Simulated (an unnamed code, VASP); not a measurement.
**Sr in VASP and in the unnamed code**

Contents of INCAR:

```
PREC = Accurate
ENCUT = 520
EDIFF = 1E-7
ISMEAR = -1
SIGMA = 0.05
LREAL = False
LASPH = True
NELM = 100
ALGO = Normal
ISIF = 2
LWAVE = False
LCHARG = False
NBANDS = 11
```

The input KPOINTS:

```
Automatic mesh
0
Gamma
  20 20 20
```

File POSCAR:

```
Sr
1.0
    0.0000000000      2.8472169528      2.8472169528
    2.8472169528      0.0000000000      2.8472169528
    2.8472169528      2.8472169528      0.0000000000
Sr
1
Direct
    0.0000000000      0.0000000000      0.0000000000
```

Input for the unnamed code:

```yaml
crystal:
  lattice:
    - [0.0, 2.8472169528, 2.8472169528]
    - [2.8472169528, 0.0, 2.8472169528]
    - [2.8472169528, 2.8472169528, 0.0]
  atoms:
    - { symbol: Sr, position: [0.0, 0.0, 0.0] }
kpoints:
  mp_grid: { grid: [20, 20, 20] }
scf:
  occupations: { method: fermi_dirac, width: 0.05 }
  n_extra_bands: 16
hamiltonian:
  xc: lda
  pseudopotentials: { kind: paw }
output:
  forces: true
  stress: true
  eigenvalues: true
  populations: true
  write_density: true
  write_potential: true
  elf: true
  volumetric_format: npy
```

Alike in both runs: task single point; functional LDA; k mesh 20 × 20 × 20; occupations fermi-dirac, width 0.05 eV; no spin polarisation.

|  | VASP | unnamed code |
| --- | --- | --- |
| version | VASP 6.6.1 | unnamed code |
| potentials or method | VASP PAW LDA potentials, release 64 (Sr_sv) | PAW with the unnamed code's default frozen-core files, scalar-relativistic |
| plane-wave cutoff (eV) | 520 | 420 |
| valence electrons in the cell | 10 | 10 |

|  | VASP | unnamed code | unnamed code less VASP |
| --- | --- | --- | --- |
| pressure (GPa) | 0.8 | 0.8 | -0.01 |

LDA's correlation is that of Perdew and Zunger in VASP and of Perdew and Wang (1992) in the unnamed code.

Cost of the runs:

- unnamed code: 12 s of wall time on 1 thread of an Arm Neoverse V2, started by `dft run input.yaml --threads 1 --pin off --max-ram 2048MiB --backend cpu --events-out ev --progress --plain --runs-dir out`.

Each run was timed once on a shared host, so it is rough. A time includes anything else that the run computed. The unnamed code was a development build. These times show the scale of the cost.
